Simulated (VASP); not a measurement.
# Ti: single point with LDA

The system is Ti.

```xyz
2
Lattice="2.6878 0.0000 0.0000 -1.3439 2.3277 0.0000 0.0000 0.0000 4.3147" Properties=species:S:1:pos:R:3 pbc="T T T"
Ti    0.0000    1.5518    1.0787
Ti    1.3439    0.7759    3.2360
```

```
Program             : VASP 6.6.1
Task                : single point
Functional          : LDA
Potentials or basis : VASP PAW LDA potentials, release 64 (Ti_sv)
Cutoff              : 500 eV
k mesh              : 9 × 9 × 5
Occupations         : fermi-dirac, width 0.1 eV
Spin                : no spin polarisation
```

```yaml
Pressure: 29.3 GPa
Band_gap_on_the_k_mesh: zero (bands 12 and 13 overlap by 1.12 eV)
```

Stress tensor (GPa, compression positive):
```
29.27  0.00  0.00
 0.00 29.27  0.00
 0.00  0.00 29.35
```

Levels at points of the mesh, in eV from the Fermi level:
```tsv
k point	band 9	band 10	band 11	band 12	band 13	band 14	band 15	band 16
(0.00, 0.00, 0.00)	-6.54	-3.33	0.88	0.88	0.95	1.57	1.57	1.76
```

It took 14 s on 1 thread of AMD EPYC 7R43 64-Core Processor (Zen 3) (shared host), peak memory 0.1 GiB.

Caveat: the cell stands under pressure.
